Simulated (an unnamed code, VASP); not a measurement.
## Two plane-wave programs on Ir2O

The input INCAR:

```
ALGO = Normal
EDIFF = 1E-6
EDIFFG = -0.04
ENCUT = 600
GGA = PE
IBRION = 2
ISIF = 3
ISMEAR = 0
ISPIN = 2
LASPH = True
LCHARG = False
LMAXMIX = 4
LORBIT = 11
LREAL = False
LWAVE = False
MAGMOM = 1 1 0
NELM = 150
NSW = 90
PREC = Accurate
SIGMA = 0.1
```

KPOINTS

```
k-points
0
Gamma
  6 6 6
```

File POSCAR:

```
Ir2O
1.0
    3.5410710800      0.0000000000      0.0000000000
   -1.7705355400      3.0666575100      0.0000000000
    0.0000000000      0.0000000000      3.6197613600
Ir O
2 1
Direct
    0.3333333300      0.6666666700      0.5000000000
    0.6666666700      0.3333333300      0.5000000000
    0.0000000000      0.0000000000      0.0000000000
```

Input for the unnamed code:

```yaml
crystal:
  lattice:
    - [3.54107108, 0.0, 0.0]
    - [-1.77053554, 3.06665751, 0.0]
    - [0.0, 0.0, 3.61976136]
  atoms:
    - { symbol: Ir, position: [0.33333333, 0.66666667, 0.5], spin: 1.0 }
    - { symbol: Ir, position: [0.66666667, 0.33333333, 0.5], spin: 1.0 }
    - { symbol: O, position: [0.0, 0.0, 0.0] }
basis:
  ecutwfc: 420
kpoints:
  mp_grid: { grid: [6, 6, 6] }
hamiltonian:
  xc: pbe
scf:
  occupations: { method: gaussian, width: 0.1 }
  lower_state_search: "off"
output:
  forces: true
  stress: true
  eigenvalues: true
  populations: true
magnetization:
  spin_polarized: true
relax:
  adjacent_minimum: "off"
  f_tol: 0.04
  max_steps: 70
  cell: { stress_tol: 0.4 }
```

Change from the starting cell: species swapped into the LaGa2 type (P6/mmm, No. 191).

Alike in both runs: task relaxation of cell and atoms; functional PBE; k mesh 6 × 6 × 6; occupations gaussian, width 0.1 eV; collinear spin.

|  | VASP | unnamed code |
| --- | --- | --- |
| version | VASP 6.6.1 | unnamed code |
| potentials or method | VASP PAW PBE potentials, release 64 (Ir, O) | scalar-relativistic, plane waves, PAW |
| plane-wave cutoff (eV) | 600 | 420 |
| valence electrons in the cell | 24 | 40 |

The unnamed code gave:

```
gap on the k mesh at the Fermi level, each at its own relaxed structure (eV)  : none
net moment per atom (μB)                                                      : 0.00
relaxed volume (Å³/atom)                                                      : 13.68
relaxed length of the cell vector where the two differ most in proportion (Å) : 4.225
```

Task: Which values does VASP return?

Result: gap on the k mesh at the Fermi level, each at its own relaxed structure (eV): none; net moment per atom (μB): 0.00; relaxed volume (Å³/atom): 13.66; relaxed length of the cell vector where the two differ most in proportion (Å): 4.220.

A gap of «none» marks a metal or a gap that the smearing closes. VASP's potentials hold 24 valence electrons a cell and the unnamed code's 40, so a difference there can come from the potentials and not from the codes. The unnamed code's warnings: seeded moment not kept.

Neither program's run includes spin-orbit coupling.

How long it took:

|  | unnamed code | VASP |
| --- | --- | --- |
| wall time | 33 s | not given |
| run on | 1 thread | 1 core |
| processor | Intel Xeon 6975P-C (Granite Rapids) | Intel Xeon 6975P-C (Granite Rapids) |
| launch command | `dft run input.yaml --threads 1 --pin off --max-ram 2560MiB --backend cpu --events-out ev --progress --plain --runs-dir out` | `mpirun -np 1 vasp_std > vasp.out` |

Each run was timed once on a shared host, so it is rough. The unnamed code's time covers its whole relaxation, of 14 steps. The unnamed code was a development build. These times show the scale of the cost.
